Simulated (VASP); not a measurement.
Set up this calculation in VASP 6.6.1, as the native input.

* Task: single point
* Functional: r2SCAN
* Potentials or basis: VASP PAW PBE potentials, release 64 (B_h, N_h)
* Cutoff: 1460 eV
* k mesh: 12 × 12 × 12
* Occupations: gaussian, width 0.05 eV
* Spin: no spin polarisation
* Dipole correction: no
* Further INCAR settings: ALGO = Normal; EDIFF = 1e-06; NBANDS = 11

BN:

```
B N
1.0
     0.04738    1.80481    1.80481
     1.80481    0.04738    1.80481
     1.85219    1.85219    0.00000
B N
1 1
Direct
  0.00000 0.00000 0.00000
  0.75000 0.75000 0.75000
```

This cell differs from its parent crystal: strain +0.0525 x Voigt [0, 0, 0, 0, 0, 1].

One way to write it, as run:

POSCAR

```
BN
1.0
    0.0473763611      1.8048137558      1.8048137558
    1.8048137558      0.0473763611      1.8048137558
    1.8521901169      1.8521901169      0.0000000000
B N
1 1
Direct
    0.0000000000      0.0000000000      0.0000000000
    0.7500000000      0.7500000000      0.7500000000
```

INCAR.step1

```
ALGO = Normal
EDIFF = 1E-5
ENCUT = 1460
GGA = PE
GGA_COMPAT = False
ISMEAR = 0
LASPH = True
LCHARG = False
LREAL = False
LWAVE = True
NBANDS = 11
NELM = 120
PREC = Accurate
SIGMA = 0.05
```

INCAR.step2

```
ALGO = Normal
EDIFF = 1E-6
ENCUT = 1460
GGA_COMPAT = False
ISIF = 2
ISMEAR = 0
ISTART = 1
LASPH = True
LCHARG = False
LMIXTAU = True
LREAL = False
LWAVE = False
METAGGA = R2SCAN
NBANDS = 11
NELM = 120
PREC = Accurate
SIGMA = 0.05
```

KPOINTS

```
k-points
0
Gamma
  12 12 12
```

Potentials or basis: VASP PAW PBE potentials, release 64 (B_h, N_h).

Launch:

```bash
$ cat potpaw_PBE.64/B_h/POTCAR potpaw_PBE.64/N_h/POTCAR > POTCAR
$ cp INCAR.step1 INCAR
$ mpirun -np 1 vasp_std > vasp.out
$ cp INCAR.step2 INCAR
$ mpirun -np 1 vasp_std > vasp.out
```

It gave:

```yaml
Pressure: 0.9 GPa
Largest_force: 0.045 eV/Å
Band_gap_on_the_k_mesh: 4.71 eV (least direct gap 8.75 eV)
```

Caveat: the cell differs from its parent crystal (strain +0.0525 x Voigt [0, 0, 0, 0, 0, 1]); the PAW data sets were made with another functional, which shifts forces and pressure a little.

Wall time 6.5 min on 1 thread of Intel(R) Xeon(R) Platinum 8259CL CPU @ 2.50GHz (Skylake/Cascade Lake) (shared host), peak memory 0.3 GiB.
